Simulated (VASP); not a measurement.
# Bi2Te3 (R3m) in VASP: notebook, part 2 of 2

VASP 6.6.1. Earlier steps stand in the parts before.

## Step 3: Single point, PBE (33.95 Å³/atom)

This run uses another cell than the first one, of 33.95 Å³/atom.

File INCAR:

```
SYSTEM = Bi2Te3
PREC = Accurate
ENCUT = 520
EDIFF = 1E-6
ISMEAR = -1
SIGMA = 0.08
LREAL = .False.
LASPH = .True.
NELM = 80
ALGO = Normal
ISIF = 2
LWAVE = .False.
LCHARG = .True.
GGA = PE
LELF = .True.
LVHAR = .True.
NBANDS = 32
```

File KPOINTS:

```
Automatic mesh
0
Gamma
  8 8 8
  0 0 0
```

File POSCAR:

```
Bi2Te3
1.0
    2.2158385213      1.2793149667      9.9797156580
   -2.2158385213      1.2793149667      9.9797156580
    0.0000000000     -2.5586299335      9.9797156580
Bi Te
2 3
Direct
    0.8120000000      0.8120000000      0.8120000000
    0.4020000000      0.4020000000      0.4020000000
    0.6110000000      0.6110000000      0.6110000000
    0.2000000000      0.2000000000      0.2000000000
    0.0000000000      0.0000000000      0.0000000000
```

Potentials or basis: VASP PAW PBE potentials, release 64 (Bi_d, Te).

Run with:

```
cat potpaw_PBE.64/Bi_d/POTCAR potpaw_PBE.64/Te/POTCAR > POTCAR
mpirun -np 1 vasp_std > vasp.out
```

OUTCAR:

```text
SYSTEM = Bi2Te3
   PREC = Accurate
   ENCUT = 520
   EDIFF = 1E-6
   ISMEAR = -1
   LREAL = .False.
   LASPH = .True.
   NELM = 80
   ISIF = 2
   GGA = PE

 ion  position               nearest neighbor table
   1  0.812  0.812  0.812-   4 3.04   4 3.04   4 3.04   2 3.44   2 3.44   2 3.44
   2  0.402  0.402  0.402-   5 3.28   5 3.28   5 3.28   1 3.44   1 3.44   1 3.44
   3  0.611  0.611  0.611-   5 3.05   5 3.05   5 3.05   4 3.46   4 3.46   4 3.46
   4  0.200  0.200  0.200-   1 3.04   1 3.04   1 3.04   3 3.46   3 3.46   3 3.46
   5  0.000  0.000  0.000-   3 3.05   3 3.05   3 3.05   2 3.28   2 3.28   2 3.28

  LATTYP: Found a trigonal (rhomboedric) cell.
 ALAT       =    10.3024905606
 COS(alpha) =     0.9074829532

  Lattice vectors:

 A1 = (   2.2158385213,   1.2793149667,   9.9797156580)
 A2 = (  -2.2158385213,   1.2793149667,   9.9797156580)
 A3 = (   0.0000000000,  -2.5586299335,   9.9797156580)

Analysis of symmetry for initial positions (statically):
=====================================================================
 Subroutine PRICEL returns:
 Original cell was already a primitive cell.

 Routine SETGRP: Setting up the symmetry group for a
 trigonal (rhombohedral) supercell.

 Subroutine GETGRP returns: Found  6 space group operations
 (whereof  6 operations were pure point group operations)
 out of a pool of 12 trial point group operations.

The static configuration has the point symmetry C_3v.

Analysis of symmetry for dynamics (positions and initial velocities):
=====================================================================
 Subroutine PRICEL returns:
 Original cell was already a primitive cell.

 Routine SETGRP: Setting up the symmetry group for a
 trigonal (rhombohedral) supercell.

 Subroutine GETGRP returns: Found  6 space group operations
 (whereof  6 operations were pure point group operations)
 out of a pool of 12 trial point group operations.

The dynamic configuration has the point symmetry C_3v.

 Subroutine INISYM returns: Found  6 space group operations
 (whereof  6 operations are pure point group operations),
 and found     1 'primitive' translations

----------------------------------------------------------------------------------------

                                     Primitive cell

  volume of cell :     169.7403

  direct lattice vectors                    reciprocal lattice vectors
     2.215838521  1.279314967  9.979715658     0.225648212  0.130278056  0.033401085
    -2.215838521  1.279314967  9.979715658    -0.225648212  0.130278056  0.033401085
     0.000000000 -2.558629933  9.979715658     0.000000000 -0.260556112  0.033401085

  length of vectors
    10.302490561 10.302490561 10.302490561     0.262688256  0.262688256  0.262688256

  position of ions in fractional coordinates (direct lattice)
     0.812000000  0.812000000  0.812000000
     0.402000000  0.402000000  0.402000000
     0.611000000  0.611000000  0.611000000
     0.200000000  0.200000000  0.200000000
     0.000000000  0.000000000  0.000000000

  ion indices of the primitive-cell ions
   primitive index   ion index
                 1           1
                 2           2
                 3           3
                 4           4
                 5           5

----------------------------------------------------------------------------------------

 KPOINTS: Automatic mesh

Automatic generation of k-mesh.
 Grid dimensions read from file:
 generate k-points for:    8    8    8

 Generating k-lattice:

  Cartesian coordinates                     Fractional coordinates (reciprocal lattice)
     0.028206026  0.016284757  0.004175136     0.125000000 -0.000000000 -0.000000000
    -0.028206026  0.016284757  0.004175136    -0.000000000  0.125000000 -0.000000000
     0.000000000 -0.032569514  0.004175136     0.000000000  0.000000000  0.125000000

  Length of vectors
     0.032836032  0.032836032  0.032836032

  Shift w.r.t. Gamma in fractional coordinates (k-lattice)
     0.000000000  0.000000000  0.000000000

 Subroutine IBZKPT returns following result:
 ===========================================

 Found     65 irreducible k-points:

 Following reciprocal coordinates:
            Coordinates               Weight
  0.000000  0.000000  0.000000      1.000000
  0.125000  0.000000 -0.000000      6.000000
  0.250000  0.000000 -0.000000      6.000000
  0.375000  0.000000  0.000000      6.000000
  0.500000  0.000000 -0.000000      3.000000
  0.125000  0.125000 -0.000000      6.000000
[... 16 lines left out ...]
  0.250000  0.125000  0.125000      6.000000
  0.375000  0.125000  0.125000      6.000000
 [... further k-points ...]
   k-points           NKPTS =     65   k-points in BZ     NKDIM =     65   number of bands    NBANDS=     32
   number of dos      NEDOS =    301   number of ions     NIONS =      5
   total plane-waves  NPLWV = 512000
   dimension x,y,z NGX =    80 NGY =   80 NGZ =   80
   dimension x,y,z NGXF=   160 NGYF=  160 NGZF=  160
   ions per type =               2   3
   NGX,Y,Z   is equivalent  to a cutoff of  12.91, 12.91, 12.91 a.u.
   NGXF,Y,Z  is equivalent  to a cutoff of  25.82, 25.82, 25.82 a.u.
 SYSTEM =  Bi2Te3
   PREC   = accura    normal or accurate (medium, high low for compatibility)
   ISTART =      0    job   : 0-new  1-cont  2-samecut
   ICHARG =      2    charge: 1-file 2-atom 10-const
   ISPIN  =      1    spin polarized calculation?
   LNONCOLLINEAR =      F non collinear calculations
   LSORBIT =      F    spin-orbit coupling
   LASPH  =      T    aspherical Exc in radial PAW
   ENCUT  =  520.0 eV  38.22 Ry    6.18 a.u.  19.16 19.16 19.16*2*pi/ulx,y,z
   NELM   =     80;   NELMIN=  2; NELMDL= -5     # of ELM steps
   EDIFF  = 0.1E-05   stopping-criterion for ELM
   LREAL  =      F    real-space projection
   EDIFFG = 0.1E-04   stopping-criterion for IOM
   NSW    =      0    number of steps for IOM
   IBRION =     -1    ionic relax: 0-MD 1-quasi-New 2-CG
   NFREE  =      0    steps in history (QN), initial steepest desc. (CG)
   ISIF   =      2    stress and relaxation
   ISYM   =      2    0-nonsym 1-usesym 2-fastsym
   POTIM  = 0.5000    time-step for ionic-motion
   TEBEG  =    0.0;   TEEND  =   0.0 temperature during run
   PSTRESS=    0.0 pullay stress
   NELECT =      48.0000    total number of electrons
   NUPDOWN=      -1.0000    fix difference up-down
   EMIN   =  10.00;   EMAX   =-10.00  energy-range for DOS
   EFERMI =   0.00;   METHOD = LEGACY
   ISMEAR =    -1;   SIGMA  =   0.08  broadening in eV -4-tet -1-fermi 0-gaus
   EFERMI_NEDOS =   21; number of points for ismear=-14 and -15
   IALGO  =     38    algorithm
   IMIX   =      4    mixing-type and parameters
     AMIX     =   0.40;   BMIX     =  1.00
     AMIX_MAG =   1.60;   BMIX_MAG =  1.00
  volume/ion in A,a.u.               =      33.95       229.09
  Fermi-wavevector in a.u.,A,eV,Ry     =   1.074551  2.030606 15.710092  1.154659
  Thomas-Fermi vector in A             =   2.210382
   LORBIT       =      0    0 simple, 1 ext, 2 COOP (PROOUT), +10 PAW based schemes
   GGA     = PE    functional components
   LHFCALC =     F    Hartree Fock is set to
   AEXX    =    0.0000 exact exchange contribution
   IVDW    =     0    specifies the selected vdW correction
   LEPSILON=     F    determine dielectric tensor
   LRPA    =     F    only Hartree local field effects (RPA)
 non-spin polarized calculation
  energy-cutoff  :      520.00
  volume of cell :      169.74
 maximum number of plane-waves:      4590
 NGX is ok and might be reduce to    80

 number of electron      48.0000002 magnetization

 Free energy of the ion-electron system (eV)
  ---------------------------------------------------
  ext. energy  EPLUGINS =         0.00000000
  ---------------------------------------------------
  free energy    TOTEN  =       -16.93457180 eV

  energy without entropy =      -16.89989031  energy(sigma->0) =      -16.91723105

 E-fermi :   6.3423     XC(G=0):  -9.3589

 val. band max:        6.3069851486   @ k =   0.5000   0.5000   0.3750
 cond. band min:       6.3473799325   @ k =   0.1250   0.1250   0.1250
 fundamental gap:      0.0403947840
 Fermi energy:         6.3422946137

 k-point     1 :       0.0000    0.0000    0.0000
  band No.  band energies     occupation
      1     -16.8050      2.00000
      2     -16.8050      2.00000
      3     -16.7787      2.00000
      4     -16.7787      2.00000
      5     -16.7734      2.00000
      6     -16.2169      2.00000
[... 829 lines left out ...]
     31      10.0907      0.00000
     32      11.3709      0.00000

 [... further k-points ...]
[... 5 lines left out ...]
  --------------------------------------------------------------------------------------
  -------------------------------------------------------------------------------------
  Total        1.5004852      1.5004852      0.5278842      0.0000000     -0.0000000      0.0000000
  in kB       14.1630661     14.1630661      4.9826946      0.0000000     -0.0000000      0.0000000
  external PRESSURE =      11.1029423 kB  Pullay stress =       0.0000000 kB

 VOLUME and BASIS-vectors are now :
 -----------------------------------------------------------------------------
  energy-cutoff  :      520.00
  volume of cell :      169.74
      direct lattice vectors                 reciprocal lattice vectors
     2.215838521  1.279314967  9.979715658     0.225648212  0.130278056  0.033401085
    -2.215838521  1.279314967  9.979715658    -0.225648212  0.130278056  0.033401085
     0.000000000 -2.558629933  9.979715658     0.000000000 -0.260556112  0.033401085

 POSITION                                       TOTAL-FORCE (eV/Angst)
 -----------------------------------------------------------------------------------
      0.00000     -0.00000     24.31059         0.000000      0.000000     -0.811808
      0.00000     -0.00000     12.03554         0.000000      0.000000     -0.439423
      0.00000     -0.00000     18.29282         0.000000      0.000000     -0.671026
      0.00000     -0.00000      5.98783         0.000000     -0.000000      0.745381
      0.00000      0.00000      0.00000         0.000000     -0.000000      1.176876
 -----------------------------------------------------------------------------------
    total drift:                               -0.000000     -0.000000      0.000102

  FREE ENERGIE OF THE ION-ELECTRON SYSTEM (eV)
  ---------------------------------------------------
  free  energy   TOTEN  =       -16.9345718043 eV

  energy  without entropy=      -16.8998903051  energy(sigma->0) =      -16.91723105
```

OSZICAR:

```text
N       E                     dE             d eps       ncg     rms          rms(c)
DAV:   1     0.434869996305E+03    0.43487E+03   -0.21624E+04  4160   0.145E+03
DAV:   2     0.284014117001E+02   -0.40647E+03   -0.39096E+03  4336   0.378E+02
DAV:   3    -0.150557030206E+02   -0.43457E+02   -0.41539E+02  5312   0.136E+02
DAV:   4    -0.168902799386E+02   -0.18346E+01   -0.18248E+01  4608   0.302E+01
DAV:   5    -0.169761194421E+02   -0.85840E-01   -0.85827E-01  6208   0.645E+00    0.128E+01
DAV:   6    -0.169252691678E+02    0.50850E-01   -0.81159E-02  5008   0.557E+00    0.809E+00
DAV:   7    -0.169362378250E+02   -0.10969E-01   -0.87390E-02  4880   0.186E+00    0.679E-01
DAV:   8    -0.169346444120E+02    0.15934E-02   -0.70786E-03  4672   0.612E-01    0.488E-01
DAV:   9    -0.169346195752E+02    0.24837E-04   -0.10762E-03  4976   0.312E-01    0.293E-01
DAV:  10    -0.169345698640E+02    0.49711E-04   -0.64711E-04  4840   0.185E-01    0.776E-02
DAV:  11    -0.169345726093E+02   -0.27454E-05   -0.98696E-05  4720   0.517E-02    0.174E-02
DAV:  12    -0.169345718043E+02    0.80503E-06   -0.99225E-06  5288   0.219E-02
   1 F= -.16934572E+02 E0= -.16917231E+02  d E =-.346815E-01
```

Run time: 51 min. Hardware: 1 thread of Oxide Virtual Turin-like, shared host; peak memory 1 GiB.

What came out:

```yaml
Free_energy: -16.9346 eV
Pressure: 1.1 GPa
Largest_force: 1.177 eV/Å
Band_gap_on_the_k_mesh: zero (bands 24 and 25 overlap by 0.17 eV)
```

Forces in eV/Å, atoms in the order of the input:
```
Bi   0.000  0.000 -0.812
Bi   0.000  0.000 -0.439
Te   0.000  0.000 -0.671
Te   0.000  0.000  0.745
Te   0.000  0.000  1.177
```

Caveat: spin-orbit coupling is left out, which moves the levels of the heavy elements; forces of over 1 eV/Å act on the atoms, so gaps and moduli don't describe the material at rest.

The gap in the log of VASP goes by the Fermi energy; the results here count the filled bands.